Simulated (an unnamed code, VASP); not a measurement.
# One calculation of TaBeS3, two programs

The input INCAR:

```
SYSTEM = TaBeS3
PREC = Accurate ; ENCUT = 520
EDIFF = 1E-6 ; ISMEAR = -5
SIGMA = 0.1 ; LREAL = .False.
LASPH = .True. ; NELM = 150
ALGO = Normal ; ISIF = 2
LWAVE = .False. ; LCHARG = .False.
ISPIN = 2 ; MAGMOM = 1.1 0 0 0 0
LORBIT = 11 ; LMAXMIX = 4
LDAU = .True. ; LDAUTYPE = 2
LDAUL = 2 -1 -1 ; LDAUU = 3 0 0
LDAUJ = 0 0 0 ; LDAUPRINT = 1
GGA = PE ; NBANDS = 28
```

KPOINTS

```
Automatic mesh
0
Gamma
  10 10 10
  0 0 0
```

The input POSCAR:

```
TaBeS3
1.0
    4.2506109294      0.0000000000      0.0000000000
    0.0000000000      4.2506109294      0.0000000000
    0.0000000000      0.0000000000      4.2506109294
Ta Be S
1 1 3
Direct
    0.0000000000      0.0000000000      0.0000000000
    0.5000000000      0.5000000000      0.5000000000
    0.0000000000      0.5000000000      0.5000000000
    0.5000000000      0.0000000000      0.5000000000
    0.5000000000      0.5000000000      0.0000000000
```

Input for the unnamed code:

```yaml
crystal:
  lattice:
    - [4.2506109294, 0.0, 0.0]
    - [0.0, 4.2506109294, 0.0]
    - [0.0, 0.0, 4.2506109294]
  atoms:
    - { symbol: Ta, position: [0.0, 0.0, 0.0], spin: 1.1 }
    - { symbol: Be, position: [0.5, 0.5, 0.5] }
    - { symbol: S, position: [0.0, 0.5, 0.5] }
    - { symbol: S, position: [0.5, 0.0, 0.5] }
    - { symbol: S, position: [0.5, 0.5, 0.0] }
basis:
  ecutwfc: 420
kpoints:
  mp_grid: { grid: [10, 10, 10] }
hamiltonian:
  xc: pbe
  hubbard: { sites: [{ species: Ta, l: d, u_eff: 3.0 }], double_counting: fll }
scf:
  occupations: { method: tetrahedron }
  lower_state_search: light
output:
  forces: true
  eigenvalues: true
  stress: true
magnetization:
  spin_polarized: true
```

Alike in both runs: task single point; functional PBE; k mesh 10 × 10 × 10; occupations tetrahedron; collinear spin; Hubbard terms Ta d U = 3.0 eV.

|  | VASP | unnamed code |
| --- | --- | --- |
| version | VASP 6.6.1 | unnamed code |
| potentials or method | VASP PAW PBE potentials, release 64 (Ta_pv, Be, S) | scalar-relativistic, plane waves, PAW |
| plane-wave cutoff (eV) | 520 | 420 |
| valence electrons in the cell | 31 | 33 |

```csv
,VASP,unnamed code,unnamed code less VASP
gap on the k mesh at the Fermi level (eV),none,none,-
pressure (GPa),2.7,4.2,+1.50
net moment per atom (μB),0.25,0.27,+0.017
size of the moment on the site where the two differ most (μB),1.27,1.51,+0.237
```

Site moments also hang on the region over which each program counts them. The programs project onto different local orbitals, so the same U acts differently, and such runs can settle in different states. A gap of «none» marks a metal or a gap that the smearing closes. VASP's potentials hold 31 valence electrons a cell and the unnamed code's 33, so a difference there can come from the potentials and not from the codes. The unnamed code's warnings: band table not solved further, filled band counts differ across k points, stability check not made, tetrahedron derivatives may miss energy slope.

Neither program's run includes spin-orbit coupling.

Run times:

- unnamed code: 9.9 s of wall time on 1 thread of an AMD EPYC 9R45 (Zen 5), started by `dft run input.yaml --threads 1 --pin off --max-ram 2560MiB --backend cpu --events-out ev --progress --plain --runs-dir out`.

Each time is that of a single run on a host shared with other jobs, which can slow it. A run may also have computed things that aren't shown. The unnamed code was a development build. These times show the scale of the cost.
